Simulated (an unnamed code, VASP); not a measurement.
## Two plane-wave programs on Cs2Ta

Contents of INCAR:

```
PREC = Accurate ; ENCUT = 600
EDIFF = 1E-7 ; ISMEAR = 0
SIGMA = 0.1 ; LREAL = F
LASPH = T ; NELM = 80
ALGO = Fast ; ISIF = 3
LWAVE = F ; LCHARG = F
GGA = PE ; IBRION = 2
NSW = 90 ; EDIFFG = -0.04
```

KPOINTS

```
Automatic mesh
0
Gamma
  6 6 4
```

File POSCAR:

```
Cs2Ta
1.0
    5.4682090643      0.0000000000      0.0000000000
   -2.7341045322      4.7356079629      0.0000000000
    0.0000000000      0.0000000000      3.8461424959
Cs Ta
2 1
Direct
    0.3333333333      0.6666666667      0.5000000000
    0.6666666667      0.3333333333      0.5000000000
    0.0000000000      0.0000000000      0.0000000000
```

Input for the unnamed code:

```yaml
crystal:
  lattice:
    - [5.4682090643, 0.0, 0.0]
    - [-2.7341045322, 4.7356079629, 0.0]
    - [0.0, 0.0, 3.8461424959]
  atoms:
    - { symbol: Cs, position: [0.3333333333, 0.6666666667, 0.5] }
    - { symbol: Cs, position: [0.6666666667, 0.3333333333, 0.5] }
    - { symbol: Ta, position: [0.0, 0.0, 0.0] }
basis:
  ecutwfc: 420
kpoints:
  mp_grid: { grid: [6, 6, 4] }
hamiltonian:
  xc: pbe
scf:
  occupations: { method: gaussian, width: 0.1 }
  lower_state_search: "off"
output:
  forces: true
  stress: true
  eigenvalues: true
relax:
  adjacent_minimum: "off"
  f_tol: 0.04
  max_steps: 70
  cell: { stress_tol: 0.4 }
```

Alike in both runs: task relaxation of cell and atoms; functional PBE; k mesh 6 × 6 × 4; occupations gaussian, width 0.1 eV; no spin polarisation.

|  | VASP | unnamed code |
| --- | --- | --- |
| version | VASP 6.6.1 | unnamed code |
| potentials or method | VASP PAW PBE potentials, release 64 (Cs_sv, Ta_pv) | scalar-relativistic, plane waves, PAW |
| plane-wave cutoff (eV) | 600 | 420 |
| valence electrons in the cell | 29 | 31 |

```tsv
	VASP	unnamed code	unnamed code less VASP
gap on the k mesh at the Fermi level, each at its own relaxed structure (eV)	none	none	-
relaxed volume (Å³/atom)	42.09	42.13	+0.041
relaxed length of the cell vector where the two differ most in proportion (Å)	3.240	3.242	+0.0030
```

A gap of «none» marks a metal or a gap that the smearing closes. VASP's potentials hold 29 valence electrons a cell and the unnamed code's 31, so a difference there can come from the potentials and not from the codes.

The k mesh is coarse, so the values compare programs but aren't converged. Spin-orbit coupling is off throughout. Noted on VASP's run: the volume moved by over 15 %.

Cost of the runs:

- unnamed code: 26 s of wall time on 1 thread of an Arm Neoverse V1, started by `dft run input.yaml --threads 1 --pin off --max-ram 2560MiB --backend cpu --events-out ev --progress --plain --runs-dir out`.

Each time is that of a single run on a shared host, so it is rough. The unnamed code's time covers its whole relaxation, of 7 steps. The unnamed code was a development build. These times show the scale of the cost.
